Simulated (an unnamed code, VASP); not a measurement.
**RbAs2 in VASP and in the unnamed code**

INCAR

```
SYSTEM = RbAs2
ALGO     = Normal         ! electronic algorithm
EDIFF    = 1E-6           ! SCF threshold, eV
EDIFFG   = -0.04          ! ionic threshold
ENCUT    = 600            ! plane-wave cutoff, eV
GGA      = PE             ! functional
IBRION   = 2              ! ionic algorithm
ISIF     = 3              ! what is computed and relaxed
ISMEAR   = 0              ! smearing method
LASPH    = .TRUE.         ! aspherical terms in the spheres
LCHARG   = .FALSE.        ! write CHGCAR
LREAL    = .FALSE.        ! projectors in reciprocal space
LWAVE    = .FALSE.        ! write WAVECAR
NELM     = 80             ! most SCF steps
NSW      = 90             ! ionic steps
PREC     = Accurate       ! precision mode
SIGMA    = 0.1            ! smearing width, eV
```

Contents of KPOINTS:

```
k-points
0
G
  4 4 4
  0 0 0
```

Contents of POSCAR:

```
RbAs2
1.0
   -3.6919704861      3.6919704861      3.0732005049
    3.6919704861     -3.6919704861      3.0732005049
    3.6919704861      3.6919704861     -3.0732005049
Rb As
2 4
Direct
    0.2500000000      0.2500000000      0.0000000000
    0.7500000000      0.7500000000      0.0000000000
    0.6670000000      0.1670000000      0.8340000000
    0.1670000000      0.3330000000      0.5000000000
    0.3330000000      0.8330000000      0.1660000000
    0.8330000000      0.6670000000      0.5000000000
```

Input for the unnamed code:

```yaml
crystal:
  lattice:
    - [-3.6919704861, 3.6919704861, 3.0732005049]
    - [3.6919704861, -3.6919704861, 3.0732005049]
    - [3.6919704861, 3.6919704861, -3.0732005049]
  atoms:
    - { symbol: Rb, position: [0.25, 0.25, 0.0] }
    - { symbol: Rb, position: [0.75, 0.75, 0.0] }
    - { symbol: As, position: [0.667, 0.167, 0.834] }
    - { symbol: As, position: [0.167, 0.333, 0.5] }
    - { symbol: As, position: [0.333, 0.833, 0.166] }
    - { symbol: As, position: [0.833, 0.667, 0.5] }
basis:
  ecutwfc: 420
kpoints:
  mp_grid: { grid: [4, 4, 4] }
hamiltonian:
  xc: pbe
scf:
  occupations: { method: gaussian, width: 0.1 }
  lower_state_search: "off"
output:
  forces: true
  stress: true
  eigenvalues: true
relax:
  adjacent_minimum: "off"
  f_tol: 0.04
  max_steps: 70
  cell: { stress_tol: 0.4 }
```

Alike in both runs: task relaxation of cell and atoms; functional PBE; k mesh 4 × 4 × 4; occupations gaussian, width 0.1 eV; no spin polarisation.

|  | VASP | unnamed code |
| --- | --- | --- |
| version | VASP 6.6.1 | unnamed code |
| potentials or method | VASP PAW PBE potentials, release 64 (Rb_sv, As), cutoff 600 eV | scalar-relativistic, plane waves, PAW |
| valence electrons in the cell | 38 | 78 |

```tsv
	VASP	unnamed code	unnamed code less VASP
gap on the k mesh at the Fermi level, each at its own relaxed structure (eV)	none	none	-
relaxed volume (Å³/atom)	32.58	39.45	+6.865
relaxed length of the cell vector where the two differ most in proportion (Å)	6.480	6.945	+0.4649
```

A gap of «none» marks a metal or a gap that the smearing closes. One of these differences is far larger than is usual between the two programs; its cause wasn't traced. VASP's potentials hold 38 valence electrons a cell and the unnamed code's 78, so a difference there can come from the potentials and not from the codes.

Noted on VASP's run: the volume moved by over 15 %.

Cost of the runs:

- unnamed code: 171 s of wall time on 1 thread of an Intel Xeon Platinum 8375C (Ice Lake), started by `dft run input.yaml --threads 1 --pin off --max-ram 2560MiB --backend cpu --events-out ev --progress --plain --runs-dir out`.

Each time is that of a single run on a shared host, so it is rough. The unnamed code's time covers its whole relaxation, of 23 steps. The unnamed code was a development build.
